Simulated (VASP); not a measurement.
The system is Al3B2Sb.

```
Al B Sb
1.0
     4.63006    0.00000    0.00000
    -2.31503    4.00975    0.00000
     0.00000    0.00000    5.07039
Al B Sb
3 2 1
Direct
  0.68995 0.00000 0.00000
  0.00000 0.68995 0.00000
  0.31005 0.31005 0.00000
  0.00000 0.00000 0.19447
  0.00000 0.00000 0.80553
  0.00000 0.00000 0.50000
```

The cell was generated, and may not be a known phase.

```yaml
Program: VASP 6.6.1
Task: relaxation of cell and atoms
Functional: PBE
Potentials_or_basis: VASP PAW PBE potentials, release 64 (Al, B, Sb)
Cutoff: 500 eV
k_mesh: 4 × 4 × 3
Occupations: gaussian, width 0.2 eV
Spin: no spin polarisation
```

At the start: pressure 95.8 GPa; volume 15.69 Å³/atom.

Question: Where does the relaxation end?

Answer: Over 18 steps the energy falls by 3078.4 meV/atom and the volume is 22.86 Å³/atom (+45.7 %); space group P-62m (No. 189, to 0.1 Å) before and after.

Step by step:
```csv
step,energy change (eV),largest force (eV/Å),pressure (GPa),volume (Å³)
1,0.0000,14.7775,95.82,94.13
2,-4.8653,45.0876,4.70,266.52
3,-10.3731,21.9286,1.60,231.78
4,-12.1588,15.7059,0.49,215.02
5,-15.8044,8.0303,6.63,148.20
6,-15.8157,8.0099,9.69,140.05
7,-16.7659,0.9473,-8.58,177.53
8,-17.8694,0.3640,-4.55,157.27
9,-17.8744,0.4666,-4.27,156.60
10,-17.8756,0.5859,-4.00,155.97
11,-18.3841,0.3401,-1.86,145.72
12,-18.4225,0.2659,-0.85,142.72
13,-18.4227,0.2604,-0.74,142.43
14,-18.4483,0.2374,-0.29,140.12
15,-18.4596,0.2095,0.34,137.39
16,-18.4673,0.1085,-0.01,137.69
17,-18.4690,0.0664,-0.26,137.92
18,-18.4702,0.0545,0.05,137.16
```

Final structure:
```yaml
crystal:
  lattice:
    - [5.04071, 0.00000, 0.00000]
    - [-2.52036, 4.36539, 0.00000]
    - [0.00000, 0.00000, 6.23323]
  atoms:
    - { symbol: Al, position: [0.60116, 0.00000, 0.00000] }
    - { symbol: Al, position: [0.00000, 0.60116, 0.00000] }
    - { symbol: Al, position: [0.39884, 0.39884, 0.00000] }
    - { symbol: B, position: [0.00000, 0.00000, 0.13558] }
    - { symbol: B, position: [0.00000, 0.00000, 0.86442] }
    - { symbol: Sb, position: [0.00000, 0.00000, 0.50000] }
```

Caveat: the k points lie up to 0.36 Å⁻¹ apart in the final cell, too coarse for converged energies and pressures of a metal; the volume moved by over 15 % at a fixed basis, so the end points are rough; the relaxation stopped at a loose force limit of 0.08 eV/Å, so its end isn't a converged minimum.

Cost: the PBE cell relaxation behind this (6 atoms in its input) took 5.1 min on one MPI rank of Intel Xeon 8481C. Launch command: `mpirun -np 1 vasp_std > vasp.out`. The host was shared with other jobs, which can slow a run.
